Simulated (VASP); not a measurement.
The system is PbSe.

```
Pb Se
1.0
     0.00000    3.06065    3.06065
     3.06065    0.00000    3.06065
     3.06065    3.06065    0.00000
Pb Se
1 1
Direct
  0.00000 0.00000 0.00000
  0.50000 0.50000 0.50000
```

* Program: VASP 6.6.1
* Task: relaxation of cell and atoms
* Functional: r2SCAN
* Potentials or basis: VASP PAW PBE potentials, release 64 (Pb_d, Se)
* Cutoff: 550 eV
* k mesh: 5 × 5 × 5
* Occupations: gaussian, width 0.01 eV
* Spin: no spin polarisation

At the start: pressure 1.4 GPa; volume 28.67 Å³/atom.

Task: Where does the relaxation end?

Result: Over 3 steps the energy falls by 3.3 meV/atom and the volume is 29.42 Å³/atom (+2.6 %); space group Fm-3m (No. 225, to 0.1 Å) before and after.

Step by step:
```tsv
step	energy change (eV)	largest force (eV/Å)	pressure (GPa)	volume (Å³)
1	0.0000	0.0000	1.42	57.34
2	-0.0055	0.0000	-0.54	59.48
3	-0.0065	0.0000	0.01	58.85
```

Final structure:
```xyz
2
Lattice="0.0000 3.0872 3.0872 3.0872 0.0000 3.0872 3.0872 3.0872 0.0000" Properties=species:S:1:pos:R:3 pbc="T T T"
Pb    0.0000    0.0000    0.0000
Se    3.0872    3.0872    3.0872
```

Caveat: the PAW data sets were made with another functional, which shifts forces and pressure a little.

The r2SCAN cell relaxation behind this (2 atoms in its input) took 5.9 min on one MPI rank of Intel Xeon (Emerald Rapids). Launch command: `mpirun -np 1 vasp_std > vasp.out`. The host was shared with other jobs.
